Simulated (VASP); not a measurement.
# Hf4H3 (F-43m) in VASP: single point with PBE

Aim: the single point of Hf4H3 with PBE.

All numbers are computed with VASP 6.6.1; they aren't measurements. Logs are shortened: lines on timing, memory, paths and dates and some standing lists are left out, and cuts for length are marked.

## Step 1: The cell of the first run

It takes space group F-43m (No. 216, cubic). The conventional cell has a = 8.668 Å, b = 8.668 Å, c = 8.668 Å, α = 90.00°, β = 90.00°, γ = 90.00°. Within 2.5 Å of Hf (site symmetry 3m) lie 2 H at 1.87 to 1.88 Å. Within 2.5 Å of H (site symmetry -43m) lie 4 Hf at 1.87 Å. H (site symmetry -43m) has 12 Hf at 3.59 Å and 10 H at 3.75 to 4.33 Å within 4.7 Å. H (site symmetry -43m) has 4 Hf at 1.88 Å within 2.5 Å.

The cell was generated, and may not be a known phase.

## Step 2: Single point, PBE

Input file INCAR:

```
SYSTEM = Hf4H3
PREC = Accurate
ENCUT = 500
EDIFF = 1E-6
ISMEAR = 0
SIGMA = 0.2
LREAL = .FALSE.
LASPH = .TRUE.
NELM = 120
ALGO = Normal
ISIF = 2
LWAVE = .FALSE.
LCHARG = .TRUE.
GGA = PE
LELF = .TRUE.
LVHAR = .TRUE.
NBANDS = 30
GGA_COMPAT = .FALSE.
```

Input file KPOINTS:

```
regular mesh
0
G
  4 4 4
  0 0 0
```

Input file POSCAR:

```
Hf4H3
1.0
    0.0000000000      4.3340964603      4.3340964603
    4.3340964603      0.0000000000      4.3340964603
    4.3340964603      4.3340964603      0.0000000000
Hf H
4 3
Direct
    0.3747282027      0.3747282027      0.3747282027
    0.3747282027      0.3747282027      0.8758153920
    0.3747282027      0.8758153920      0.3747282027
    0.8758153920      0.3747282027      0.3747282027
    0.2500000000      0.2500000000      0.2500000000
    0.0000000000      0.0000000000      0.0000000000
    0.5000000000      0.5000000000      0.5000000000
```

Potentials or basis: VASP PAW PBE potentials, release 64 (Hf_pv, H).

On the command line:

```console
$ cat potpaw_PBE.64/Hf_pv/POTCAR potpaw_PBE.64/H/POTCAR > POTCAR
$ mpirun -np 1 vasp_std > vasp.out
```

OUTCAR:

```text
SYSTEM = Hf4H3
   PREC = Accurate
   ENCUT = 500
   EDIFF = 1E-6
   ISMEAR = 0
   LREAL = .FALSE.
   LASPH = .TRUE.
   NELM = 120
   ISIF = 2
   GGA = PE

 ion  position               nearest neighbor table
   1  0.375  0.375  0.375-   5 1.87   7 1.88   4 3.06   2 3.06   3 3.06   2 3.07   4 3.07   3 3.07

   2  0.375  0.375  0.876-   5 1.87   7 1.88   4 3.06   1 3.06   3 3.06   3 3.07   4 3.07   1 3.07

   3  0.375  0.876  0.375-   5 1.87   7 1.88   4 3.06   1 3.06   2 3.06   4 3.07   2 3.07   1 3.07

   4  0.876  0.375  0.375-   5 1.87   7 1.88   3 3.06   1 3.06   2 3.06   3 3.07   2 3.07   1 3.07

   5  0.250  0.250  0.250-   2 1.87   3 1.87   4 1.87   1 1.87
   6  0.000  0.000  0.000-
   7  0.500  0.500  0.500-   1 1.88   2 1.88   3 1.88   4 1.88

  LATTYP: Found a face centered cubic cell.
 ALAT       =     8.6681929206

  Lattice vectors:

 A1 = (   0.0000000000,   4.3340964603,   4.3340964603)
 A2 = (   4.3340964603,   0.0000000000,   4.3340964603)
 A3 = (   4.3340964603,   4.3340964603,   0.0000000000)

Analysis of symmetry for initial positions (statically):
=====================================================================
 Subroutine PRICEL returns:
 Original cell was already a primitive cell.

 Routine SETGRP: Setting up the symmetry group for a
 face centered cubic supercell.

 Subroutine GETGRP returns: Found 24 space group operations
 (whereof 24 operations were pure point group operations)
 out of a pool of 48 trial point group operations.

The static configuration has the point symmetry T_d .

Analysis of symmetry for dynamics (positions and initial velocities):
=====================================================================
 Subroutine PRICEL returns:
 Original cell was already a primitive cell.

 Routine SETGRP: Setting up the symmetry group for a
 face centered cubic supercell.

 Subroutine GETGRP returns: Found 24 space group operations
 (whereof 24 operations were pure point group operations)
 out of a pool of 48 trial point group operations.

The dynamic configuration has the point symmetry T_d .

 Subroutine INISYM returns: Found 24 space group operations
 (whereof 24 operations are pure point group operations),
 and found     1 'primitive' translations

----------------------------------------------------------------------------------------

                                     Primitive cell

  volume of cell :     162.8267

  direct lattice vectors                    reciprocal lattice vectors
     0.000000000  4.334096460  4.334096460    -0.115364299  0.115364299  0.115364299
     4.334096460  0.000000000  4.334096460     0.115364299 -0.115364299  0.115364299
     4.334096460  4.334096460  0.000000000     0.115364299  0.115364299 -0.115364299

  length of vectors
     6.129337995  6.129337995  6.129337995     0.199816827  0.199816827  0.199816827

  position of ions in fractional coordinates (direct lattice)
     0.374728203  0.374728203  0.374728203
     0.374728203  0.374728203  0.875815392
     0.374728203  0.875815392  0.374728203
     0.875815392  0.374728203  0.374728203
     0.250000000  0.250000000  0.250000000
     0.000000000  0.000000000  0.000000000
     0.500000000  0.500000000  0.500000000

  ion indices of the primitive-cell ions
   primitive index   ion index
                 1           1
                 2           2
                 3           3
                 4           4
                 5           5
                 6           6
                 7           7

----------------------------------------------------------------------------------------

 KPOINTS: regular mesh

Automatic generation of k-mesh.
 Grid dimensions read from file:
 generate k-points for:    4    4    4

 Generating k-lattice:

  Cartesian coordinates                     Fractional coordinates (reciprocal lattice)
    -0.028841075  0.028841075  0.028841075     0.250000000  0.000000000  0.000000000
     0.028841075 -0.028841075  0.028841075     0.000000000  0.250000000  0.000000000
     0.028841075  0.028841075 -0.028841075     0.000000000  0.000000000  0.250000000

  Length of vectors
     0.049954207  0.049954207  0.049954207

  Shift w.r.t. Gamma in fractional coordinates (k-lattice)
     0.000000000  0.000000000  0.000000000

 Subroutine IBZKPT returns following result:
 ===========================================

 Found      8 irreducible k-points:

 Following reciprocal coordinates:
            Coordinates               Weight
  0.000000  0.000000  0.000000      1.000000
  0.250000  0.000000  0.000000      8.000000
  0.500000  0.000000  0.000000      4.000000
  0.250000  0.250000  0.000000      6.000000
  0.500000  0.250000  0.000000     24.000000
 -0.250000  0.250000  0.000000     12.000000
  0.500000  0.500000  0.000000      3.000000
 -0.250000  0.500000  0.250000      6.000000
   k-points           NKPTS =      8   k-points in BZ     NKDIM =      8   number of bands    NBANDS=     30
   number of dos      NEDOS =    301   number of ions     NIONS =      7
   total plane-waves  NPLWV = 110592
   dimension x,y,z NGX =    48 NGY =   48 NGZ =   48
   dimension x,y,z NGXF=    96 NGYF=   96 NGZF=   96
   ions per type =               4   3
   NGX,Y,Z   is equivalent  to a cutoff of  13.02, 13.02, 13.02 a.u.
   NGXF,Y,Z  is equivalent  to a cutoff of  26.04, 26.04, 26.04 a.u.
 SYSTEM =  Hf4H3
   PREC   = accura    normal or accurate (medium, high low for compatibility)
   ISTART =      0    job   : 0-new  1-cont  2-samecut
   ICHARG =      2    charge: 1-file 2-atom 10-const
   ISPIN  =      1    spin polarized calculation?
   LNONCOLLINEAR =      F non collinear calculations
   LSORBIT =      F    spin-orbit coupling
   LASPH  =      T    aspherical Exc in radial PAW
   ENCUT  =  500.0 eV  36.75 Ry    6.06 a.u.  11.18 11.18 11.18*2*pi/ulx,y,z
   NELM   =    120;   NELMIN=  2; NELMDL= -5     # of ELM steps
   EDIFF  = 0.1E-05   stopping-criterion for ELM
   LREAL  =      F    real-space projection
   EDIFFG = 0.1E-04   stopping-criterion for IOM
   NSW    =      0    number of steps for IOM
   IBRION =     -1    ionic relax: 0-MD 1-quasi-New 2-CG
   NFREE  =      0    steps in history (QN), initial steepest desc. (CG)
   ISIF   =      2    stress and relaxation
   ISYM   =      2    0-nonsym 1-usesym 2-fastsym
   POTIM  = 0.5000    time-step for ionic-motion
   TEBEG  =    0.0;   TEEND  =   0.0 temperature during run
   PSTRESS=    0.0 pullay stress
   NELECT =      43.0000    total number of electrons
   NUPDOWN=      -1.0000    fix difference up-down
   EMIN   =  10.00;   EMAX   =-10.00  energy-range for DOS
   EFERMI =   0.00;   METHOD = LEGACY
   ISMEAR =     0;   SIGMA  =   0.20  broadening in eV -4-tet -1-fermi 0-gaus
   EFERMI_NEDOS =   21; number of points for ismear=-14 and -15
   IALGO  =     38    algorithm
   IMIX   =      4    mixing-type and parameters
     AMIX     =   0.40;   BMIX     =  1.00
     AMIX_MAG =   1.60;   BMIX_MAG =  1.00
  volume/ion in A,a.u.               =      23.26       156.97
  Fermi-wavevector in a.u.,A,eV,Ry     =   1.050322  1.984821 15.009621  1.103176
  Thomas-Fermi vector in A             =   2.185320
   LORBIT       =      0    0 simple, 1 ext, 2 COOP (PROOUT), +10 PAW based schemes
   GGA     = PE    functional components
   LHFCALC =     F    Hartree Fock is set to
   AEXX    =    0.0000 exact exchange contribution
   IVDW    =     0    specifies the selected vdW correction
   LEPSILON=     F    determine dielectric tensor
   LRPA    =     F    only Hartree local field effects (RPA)
 non-spin polarized calculation
 Gauss-broadening in eV      SIGMA  =   0.20
  energy-cutoff  :      500.00
  volume of cell :      162.83
 maximum number of plane-waves:      4156
 NGX is ok and might be reduce to    48

 number of electron      43.0000000 magnetization

 Free energy of the ion-electron system (eV)
  ---------------------------------------------------
  ext. energy  EPLUGINS =         0.00000000
  ---------------------------------------------------
  free energy    TOTEN  =       -41.38258404 eV

  energy without entropy =      -41.20557994  energy(sigma->0) =      -41.29408199

 E-fermi :   1.1964     XC(G=0):  -8.6478

 val. band max:        1.1888031668   @ k =   0.0000   0.0000   0.0000
 cond. band min:       1.3270809521   @ k =   0.2500   0.2500   0.0000
 fundamental gap:      0.1382777853
 Fermi energy:         1.1963716777

 k-point     1 :       0.0000    0.0000    0.0000
  band No.  band energies     occupation
      1     -30.3536      2.00000
      2     -29.9296      2.00000
      3     -29.9296      2.00000
      4     -29.9296      2.00000
      5     -29.8430      2.00000
      6     -29.8430      2.00000
[... 22 lines left out ...]
     29       4.4869      0.00000
     30       4.4872      0.00000

 k-point     2 :       0.2500    0.0000    0.0000
  band No.  band energies     occupation
      1     -30.2638      2.00000
      2     -29.9021      2.00000
      3     -29.9017      2.00000
      4     -29.9017      2.00000
      5     -29.8170      2.00000
      6     -29.8170      2.00000
[... 22 lines left out ...]
     29       3.7458      0.00000
     30       4.5909      0.00000

 k-point     3 :       0.5000    0.0000    0.0000
  band No.  band energies     occupation
      1     -30.1638      2.00000
      2     -29.8858      2.00000
      3     -29.8858      2.00000
      4     -29.7867      2.00000
      5     -29.7244      2.00000
      6     -29.7244      2.00000
[... 22 lines left out ...]
     29       2.5199      0.00000
     30       4.5076      0.00000

 k-point     4 :       0.2500    0.2500    0.0000
  band No.  band energies     occupation
      1     -30.2241      2.00000
      2     -29.9316      2.00000
      3     -29.8674      2.00000
      4     -29.8674      2.00000
      5     -29.8378      2.00000
      6     -29.7993      2.00000
[... 22 lines left out ...]
     29       3.9826      0.00000
     30       3.9884      0.00000

 k-point     5 :       0.5000    0.2500    0.0000
  band No.  band energies     occupation
      1     -30.0889      2.00000
      2     -29.8994      2.00000
      3     -29.8474      2.00000
      4     -29.8346      2.00000
      5     -29.7484      2.00000
      6     -29.7230      2.00000
[... 22 lines left out ...]
     29       3.0480      0.00000
     30       3.7445      0.00000

 k-point     6 :      -0.2500    0.2500    0.0000
  band No.  band energies     occupation
      1     -30.1440      2.00000
      2     -29.8872      2.00000
      3     -29.8658      2.00000
      4     -29.8476      2.00000
      5     -29.8162      2.00000
      6     -29.7207      2.00000
[... 22 lines left out ...]
     29       3.1829      0.00000
     30       3.7694      0.00000

 k-point     7 :       0.5000    0.5000    0.0000
  band No.  band energies     occupation
      1     -29.9854      2.00000
      2     -29.9769      2.00000
      3     -29.7556      2.00000
      4     -29.7556      2.00000
      5     -29.7475      2.00000
      6     -29.7340      2.00000
[... 22 lines left out ...]
     29       2.9774      0.00000
     30       2.9964      0.00000

 k-point     8 :      -0.2500    0.5000    0.2500
  band No.  band energies     occupation
      1     -29.9581      2.00000
      2     -29.9464      2.00000
      3     -29.8440      2.00000
      4     -29.8422      2.00000
      5     -29.7195      2.00000
      6     -29.7185      2.00000
[... 22 lines left out ...]
     29       3.1474      0.00000
     30       3.3916      0.00000

------------------------ aborting loop because EDIFF is reached ----------------------------------------

  FORCE on cell =-STRESS in cart. coord.  units (eV):
  Direction    XX          YY          ZZ          XY          YZ          ZX
  --------------------------------------------------------------------------------------
  -------------------------------------------------------------------------------------
  Total        0.4895950      0.4895950      0.4895950     -0.0000000      0.0000000      0.0000000
  in kB        4.8175015      4.8175015      4.8175015     -0.0000000      0.0000000      0.0000000
  external PRESSURE =       4.8175015 kB  Pullay stress =       0.0000000 kB

 VOLUME and BASIS-vectors are now :
 -----------------------------------------------------------------------------
  energy-cutoff  :      500.00
  volume of cell :      162.83
      direct lattice vectors                 reciprocal lattice vectors
     0.000000000  4.334096460  4.334096460    -0.115364299  0.115364299  0.115364299
     4.334096460  0.000000000  4.334096460     0.115364299 -0.115364299  0.115364299
     4.334096460  4.334096460  0.000000000     0.115364299  0.115364299 -0.115364299

 POSITION                                       TOTAL-FORCE (eV/Angst)
 -----------------------------------------------------------------------------------
      3.24822      3.24822      3.24822         0.000745      0.000745      0.000745
      5.41998      5.41998      3.24822        -0.000745     -0.000745      0.000745
      5.41998      3.24822      5.41998        -0.000745      0.000745     -0.000745
      3.24822      5.41998      5.41998         0.000745     -0.000745     -0.000745
      2.16705      2.16705      2.16705         0.000000      0.000000      0.000000
      0.00000      0.00000      0.00000         0.000000      0.000000      0.000000
      4.33410      4.33410      4.33410        -0.000000      0.000000      0.000000
 -----------------------------------------------------------------------------------
    total drift:                               -0.000000     -0.000000     -0.000000

  FREE ENERGIE OF THE ION-ELECTRON SYSTEM (eV)
  ---------------------------------------------------
  free  energy   TOTEN  =       -41.3825840385 eV

  energy  without entropy=      -41.2055799446  energy(sigma->0) =      -41.29408199
```

It took 70 s on 1 thread of Intel Xeon 8481C, shared host; peak memory 0.32 GiB.

What came out:

```yaml
Free_energy: -41.3826 eV
Pressure: 0.5 GPa
Band_gap_on_the_k_mesh: zero (an odd number of electrons rules out a gap without spin polarisation)
```

Caveat: spin-orbit coupling is left out, which moves the levels of the heavy elements; an odd number of electrons without spin polarisation forces a metal; a magnetic or distorted state may lie lower.

The gap in the log of VASP goes by the Fermi energy; the results here count the filled bands.